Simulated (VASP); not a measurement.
# Si (I4_1/amd) in VASP: further runs, part 2 of 2

VASP 6.6.1.

## Step 4: Single point, LDA (strain +0.000 along x and y, -0.040 along z)

Contents of INCAR:

```
  PREC = Accurate
  ENCUT = 520
  EDIFF = 1E-6
  ISMEAR = 0
  SIGMA = 0.15
  LREAL = False
  LASPH = True
  NELM = 80
  ALGO = Normal
  ISIF = 2
  LWAVE = False
  LCHARG = False
  GGA = CA
  NBANDS = 11
```

Contents of KPOINTS:

```
Automatic mesh
0
Gamma
  20 20 20
```

Contents of POSCAR:

```
Si
1.0
   -2.3713723045      2.3713723045      1.2760947743
    2.3713723045     -2.3713723045      1.2760947743
    2.3713723045      2.3713723045     -1.2760947743
Si
2
Direct
    0.2500000000      0.7500000000      0.5000000000
    0.5000000000      0.5000000000      0.0000000000
```

Potentials or basis: VASP PAW LDA potentials, release 64 (Si).

Started as:

```console
> cat potpaw_LDA.64/Si/POTCAR > POTCAR
> mpirun -np 1 vasp_std > vasp.out
```

OUTCAR:

```text
PREC = Accurate
   ENCUT = 520
   EDIFF = 1E-6
   ISMEAR = 0
   LREAL = False
   LASPH = True
   NELM = 80
   ISIF = 2
   GGA = CA

 ion  position               nearest neighbor table
   1  0.250  0.750  0.500-   2 2.46   2 2.46   2 2.46   2 2.46   2 3.05   2 3.05   2 3.05   2 3.05

   2  0.500  0.500  0.000-   1 2.46   1 2.46   1 2.46   1 2.46   1 3.05   1 3.05   1 3.05   1 3.05

  LATTYP: Found a body centered tetragonal cell.
 ALAT       =     4.7427446090
 C/A-ratio  =     0.5381250223

  Lattice vectors:

 A1 = (  -2.3713723045,   2.3713723045,   1.2760947743)
 A2 = (   2.3713723045,  -2.3713723045,   1.2760947743)
 A3 = (   2.3713723045,   2.3713723045,  -1.2760947743)

Analysis of symmetry for initial positions (statically):
=====================================================================
 Subroutine PRICEL returns:
 Original cell was already a primitive cell.

 Routine SETGRP: Setting up the symmetry group for a
 body centered tetragonal supercell.

 Subroutine GETGRP returns: Found 16 space group operations
 (whereof  8 operations were pure point group operations)
 out of a pool of 16 trial point group operations.

The static configuration has the point symmetry D_2d.
 The point group associated with its full space group is D_4h.

Analysis of symmetry for dynamics (positions and initial velocities):
=====================================================================
 Subroutine PRICEL returns:
 Original cell was already a primitive cell.

 Routine SETGRP: Setting up the symmetry group for a
 body centered tetragonal supercell.

 Subroutine GETGRP returns: Found 16 space group operations
 (whereof  8 operations were pure point group operations)
 out of a pool of 16 trial point group operations.

The dynamic configuration has the point symmetry D_2d.
 The point group associated with its full space group is D_4h.

 Subroutine INISYM returns: Found 16 space group operations
 (whereof  8 operations are pure point group operations),
 and found     1 'primitive' translations

----------------------------------------------------------------------------------------

                                     Primitive cell

  volume of cell :      28.7040

  direct lattice vectors                    reciprocal lattice vectors
    -2.371372304  2.371372304  1.276094774     0.000000000  0.210848376  0.391820428
     2.371372304 -2.371372304  1.276094774     0.210848376  0.000000000  0.391820428
     2.371372304  2.371372304 -1.276094774     0.210848376  0.210848376  0.000000000

  length of vectors
     3.588207225  3.588207225  3.588207225     0.444949756  0.444949756  0.298184633

  position of ions in fractional coordinates (direct lattice)
     0.250000000  0.750000000  0.500000000
     0.500000000  0.500000000  0.000000000

  ion indices of the primitive-cell ions
   primitive index   ion index
                 1           1
                 2           2

----------------------------------------------------------------------------------------

 KPOINTS: Automatic mesh

Automatic generation of k-mesh.
 Grid dimensions read from file:
 generate k-points for:   20   20   20

 Generating k-lattice:

  Cartesian coordinates                     Fractional coordinates (reciprocal lattice)
     0.000000000  0.010542419  0.019591021     0.050000000 -0.000000000  0.000000000
     0.010542419  0.000000000  0.019591021    -0.000000000  0.050000000  0.000000000
     0.010542419  0.010542419  0.000000000     0.000000000  0.000000000  0.050000000

  Length of vectors
     0.022247488  0.022247488  0.014909232

  Shift w.r.t. Gamma in fractional coordinates (k-lattice)
     0.000000000  0.000000000  0.000000000

 Subroutine IBZKPT returns following result:
 ===========================================

 Found    641 irreducible k-points:

 Following reciprocal coordinates:
            Coordinates               Weight
  0.000000  0.000000  0.000000      1.000000
  0.050000  0.000000  0.000000      8.000000
  0.100000  0.000000  0.000000      8.000000
  0.150000 -0.000000  0.000000      8.000000
  0.200000  0.000000  0.000000      8.000000
  0.250000  0.000000  0.000000      8.000000
[... 16 lines left out ...]
 -0.400000  0.050000  0.000000     16.000000
 -0.350000  0.050000 -0.000000     16.000000
 [... further k-points ...]
   k-points           NKPTS =    641   k-points in BZ     NKDIM =    641   number of bands    NBANDS=     11
   number of dos      NEDOS =    301   number of ions     NIONS =      2
   total plane-waves  NPLWV =  21952
   dimension x,y,z NGX =    28 NGY =   28 NGZ =   28
   dimension x,y,z NGXF=    56 NGYF=   56 NGZF=   56
   ions per type =               2
   NGX,Y,Z   is equivalent  to a cutoff of  12.97, 12.97, 12.97 a.u.
   NGXF,Y,Z  is equivalent  to a cutoff of  25.95, 25.95, 25.95 a.u.
 SYSTEM =  unknown system
   PREC   = accura    normal or accurate (medium, high low for compatibility)
   ISTART =      0    job   : 0-new  1-cont  2-samecut
   ICHARG =      2    charge: 1-file 2-atom 10-const
   ISPIN  =      1    spin polarized calculation?
   LNONCOLLINEAR =      F non collinear calculations
   LSORBIT =      F    spin-orbit coupling
   LASPH  =      T    aspherical Exc in radial PAW
   ENCUT  =  520.0 eV  38.22 Ry    6.18 a.u.   6.67  6.67  6.67*2*pi/ulx,y,z
   NELM   =     80;   NELMIN=  2; NELMDL= -5     # of ELM steps
   EDIFF  = 0.1E-05   stopping-criterion for ELM
   LREAL  =      F    real-space projection
   EDIFFG = 0.1E-04   stopping-criterion for IOM
   NSW    =      0    number of steps for IOM
   IBRION =     -1    ionic relax: 0-MD 1-quasi-New 2-CG
   NFREE  =      0    steps in history (QN), initial steepest desc. (CG)
   ISIF   =      2    stress and relaxation
   ISYM   =      2    0-nonsym 1-usesym 2-fastsym
   POTIM  = 0.5000    time-step for ionic-motion
   TEBEG  =    0.0;   TEEND  =   0.0 temperature during run
   PSTRESS=    0.0 pullay stress
   NELECT =       8.0000    total number of electrons
   NUPDOWN=      -1.0000    fix difference up-down
   EMIN   =  10.00;   EMAX   =-10.00  energy-range for DOS
   EFERMI =   0.00;   METHOD = LEGACY
   ISMEAR =     0;   SIGMA  =   0.15  broadening in eV -4-tet -1-fermi 0-gaus
   EFERMI_NEDOS =   21; number of points for ismear=-14 and -15
   IALGO  =     38    algorithm
   IMIX   =      4    mixing-type and parameters
     AMIX     =   0.40;   BMIX     =  1.00
     AMIX_MAG =   1.60;   BMIX_MAG =  1.00
  volume/ion in A,a.u.               =      14.35        96.85
  Fermi-wavevector in a.u.,A,eV,Ry     =   1.069360  2.020798 15.558688  1.143531
  Thomas-Fermi vector in A             =   2.205037
   LORBIT       =      0    0 simple, 1 ext, 2 COOP (PROOUT), +10 PAW based schemes
   GGA     = CA    functional components
   LHFCALC =     F    Hartree Fock is set to
   AEXX    =    0.0000 exact exchange contribution
   IVDW    =     0    specifies the selected vdW correction
   LEPSILON=     F    determine dielectric tensor
   LRPA    =     F    only Hartree local field effects (RPA)
 non-spin polarized calculation
 Gauss-broadening in eV      SIGMA  =   0.15
  energy-cutoff  :      520.00
  volume of cell :       28.70
 maximum number of plane-waves:       790
   NGX = 13   NGY = 13   NGZ = 13

 number of electron       8.0000000 magnetization

 Free energy of the ion-electron system (eV)
  ---------------------------------------------------
  ext. energy  EPLUGINS =         0.00000000
  ---------------------------------------------------
  free energy    TOTEN  =       -11.49203681 eV

  energy without entropy =      -11.48388073  energy(sigma->0) =      -11.48795877

 E-fermi :   9.8837     XC(G=0): -11.2300

 val. band max:        9.8815763069   @ k =   0.3500   0.2500   0.0000
 cond. band min:       9.8890407416   @ k =   0.5000   0.2500   0.0500
 fundamental gap:      0.0074644347
 Fermi energy:         9.8837216657

 k-point     1 :       0.0000    0.0000    0.0000
  band No.  band energies     occupation
      1      -4.3333      2.00000
      2       7.1480      2.00000
      3       7.1480      2.00000
      4       7.6436      2.00000
      5      11.1680      0.00000
      6      17.7066      0.00000
      7      18.9452      0.00000
      8      18.9452      0.00000
      9      20.0958      0.00000
     10      20.1833      0.00000
     11      21.1241      0.00000
[... 309 lines left out ...]
 k-point    24 :      -0.3500    0.0500   -0.0000
  band No.  band energies     occupation
      1      -1.5661      2.00000
      2       5.5162      2.00000
      3       7.1262      2.00000
      4       8.6704      2.00000
      5      11.6924      0.00000
      6      13.9142      0.00000
      7      14.1842      0.00000
      8      15.0387      0.00000
      9      17.0719      0.00000
     10      17.7112      0.00000
     11      21.6809      0.00000

 [... further k-points ...]
[... 5 lines left out ...]
  --------------------------------------------------------------------------------------
  -------------------------------------------------------------------------------------
  Total        0.5621832      0.5621832      1.0016221      0.0000000      0.0000000      0.0000000
  in kB       31.3795006     31.3795006     55.9077561      0.0000000      0.0000000      0.0000000
  external PRESSURE =      39.5555857 kB  Pullay stress =       0.0000000 kB

 VOLUME and BASIS-vectors are now :
 -----------------------------------------------------------------------------
  energy-cutoff  :      520.00
  volume of cell :       28.70
      direct lattice vectors                 reciprocal lattice vectors
    -2.371372304  2.371372304  1.276094774     0.000000000  0.210848376  0.391820428
     2.371372304 -2.371372304  1.276094774     0.210848376  0.000000000  0.391820428
     2.371372304  2.371372304 -1.276094774     0.210848376  0.210848376  0.000000000

 POSITION                                       TOTAL-FORCE (eV/Angst)
 -----------------------------------------------------------------------------------
      2.37137     -0.00000      0.63805         0.000000     -0.000000      0.000000
      0.00000      0.00000      1.27609        -0.000000      0.000000     -0.000000
 -----------------------------------------------------------------------------------
    total drift:                                0.000000      0.000000      0.000000

  FREE ENERGIE OF THE ION-ELECTRON SYSTEM (eV)
  ---------------------------------------------------
  free  energy   TOTEN  =       -11.4920368099 eV

  energy  without entropy=      -11.4838807343  energy(sigma->0) =      -11.48795877
```

stdout:

```text
POSCAR found type information on POSCAR Si
 POSCAR found :  1 types and       2 ions
 scaLAPACK will be used
 LDA part: xc-table for (Slater(with rela. corr.)+CA(PZ))
 , standard interpolation
 POSCAR, INCAR and KPOINTS ok, starting setup
 FFT: planning ... GRIDC
 FFT: planning ... GRID_SOFT
 FFT: planning ... GRID
 WAVECAR not read
 entering main loop
```

Wall time 99 s (1 thread of Intel Xeon Platinum 8488C (Sapphire Rapids), shared host); peak memory 0.26 GiB.

Results:

| Item | Value |
| --- | --- |
| Free energy | -11.4920 eV |
| Pressure | 4.0 GPa |
| Band gap on the k mesh | zero (band 4 reaches 12.09 eV, above the bottom of band 5 at 5.53 eV) |

Stress tensor (GPa, compression positive):
```
3.14 0.00 0.00
0.00 3.14 0.00
0.00 0.00 5.59
```

Caveat: the cell differs from its parent crystal (strain +0.000 along x and y, -0.040 along z).

## Step 5: Single point, LDA (strain +0.080 along x and y, +0.080 along z)

INCAR, as its differences from that of step 4:

```diff
@@ -2,3 +2,3 @@
   ENCUT = 520
-  EDIFF = 1E-6
+  EDIFF = 1E-7
   ISMEAR = 0
@@ -7,3 +7,3 @@
   LASPH = True
-  NELM = 80
+  NELM = 100
   ALGO = Normal
```

KPOINTS is that of step 4.

Contents of POSCAR:

```
Si
1.0
   -2.5610820889      2.5610820889      1.4356066211
    2.5610820889     -2.5610820889      1.4356066211
    2.5610820889      2.5610820889     -1.4356066211
Si
2
Direct
    0.2500000000      0.7500000000      0.5000000000
    0.5000000000      0.5000000000      0.0000000000
```

Started as:

```console
> cat potpaw_LDA.64/Si/POTCAR > POTCAR
> mpirun -np 1 vasp_std > vasp.out
```

Run time: 2.3 min. Hardware: 1 thread of Intel Xeon Platinum 8375C at 2.90GHz (Ice Lake), shared host; peak memory 0.31 GiB.

Results (log left out):

- Free energy: -11.0061 eV
- Pressure: -16.0 GPa
- Band gap on the k mesh: zero (band 4 reaches 8.45 eV, above the bottom of band 5 at 3.36 eV)

Stress tensor (GPa, compression positive):
```
-16.50   0.00   0.00
  0.00 -16.50   0.00
  0.00   0.00 -14.92
```

Levels at points of the mesh, in eV from the Fermi level:
| k point | band 1 | band 2 | band 3 | band 4 | band 5 | band 6 | band 7 | band 8 |
| --- | --- | --- | --- | --- | --- | --- | --- | --- |
| (0.00, 0.00, 0.00) | -11.97 | -2.62 | -1.94 | -1.94 | 2.45 | 6.46 | 7.08 | 7.26 |
| (0.50, 0.00, 0.00) | -7.13 | -5.74 | -1.93 | -1.68 | -1.41 | 1.74 | 3.54 | 4.80 |
| (0.50, 0.50, 0.00) | -9.32 | -9.32 | 0.50 | 0.50 | 2.23 | 2.23 | 6.55 | 6.55 |
| (0.50, 0.50, 0.50) | -7.57 | -7.57 | -5.41 | -5.41 | 4.81 | 4.81 | 10.25 | 10.25 |

Caveat: the cell differs from its parent crystal (strain +0.080 along x and y, +0.080 along z).

## Step 6: The runs side by side

| cell | gap on the mesh (eV) | pressure (GPa) |
| --- | --- | --- |
| a = 3.483 Å, angles 98.4, 98.4, 135.1°, 2 atoms | none | 11.5 |
| a = 3.504 Å, angles 99.0, 99.0, 133.5°, 2 atoms | none | 6.9 |
| a = 3.588 Å, angles 97.3, 97.3, 138.3°, 2 atoms | none | 4.0 |
| a = 3.896 Å, angles 97.8, 97.8, 136.8°, 2 atoms | none | -16.0 |

Alike in all rows: task single point; level LDA; potentials or basis VASP PAW LDA potentials, release 64 (Si); no spin polarisation; k mesh 20 × 20 × 20; cutoff (eV) 520; smearing gaussian 0.15 eV.

Total energies depend on the potentials used, so only differences within one code and one set of settings carry meaning.
